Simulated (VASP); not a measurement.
Crystal: AgRh.

```xyz
2
Lattice="2.7776 0.0278 0.0000 -1.3647 2.3916 0.0000 0.0000 0.0000 4.8086" Properties=species:S:1:pos:R:3 pbc="T T T"
Ag    0.0000    0.0000    2.4043
Rh    1.3968    0.8157    0.0000
```

Base run:

| Item | Value |
| --- | --- |
| Program | VASP 6.6.1 |
| Functional | PBE |
| Potentials or basis | VASP PAW PBE potentials, release 64 (Ag, Rh_pv) |
| Cutoff | 500 eV |
| k mesh | 9 × 9 × 5 |
| Occupations | fermi-dirac, width 0.05 eV |
| Spin | no spin polarisation |

Its results: band gap on the k mesh zero (bands 13 and 14 overlap by 1.11 eV); pressure -2.2 GPa; largest force 0.021 eV/Å.

Question: The run is repeated on the same cell with these changes: functional from PBE to PBEsol. What comes out?

Answer: Band gap on the k mesh zero (bands 13 and 14 overlap by 1.11 eV); pressure -10.5 GPa; largest force 0.018 eV/Å.

PBEsol binds more tightly than PBE, so the same cell stands under less pressure.

Caveats: the cell stands under tension (at least some runs); the PAW data sets were made with another functional, which shifts forces and pressure a little (at least some runs).

Wall time of the runs with 2 atoms in the input: PBE single point, 49 s; PBEsol single point, 55 s. They ran on one MPI rank of Intel Xeon 8481C. Launch command: `mpirun -np 1 vasp_std > vasp.out`. The times give a sense of scale, and aren't a controlled comparison. The hosts were shared with other jobs.
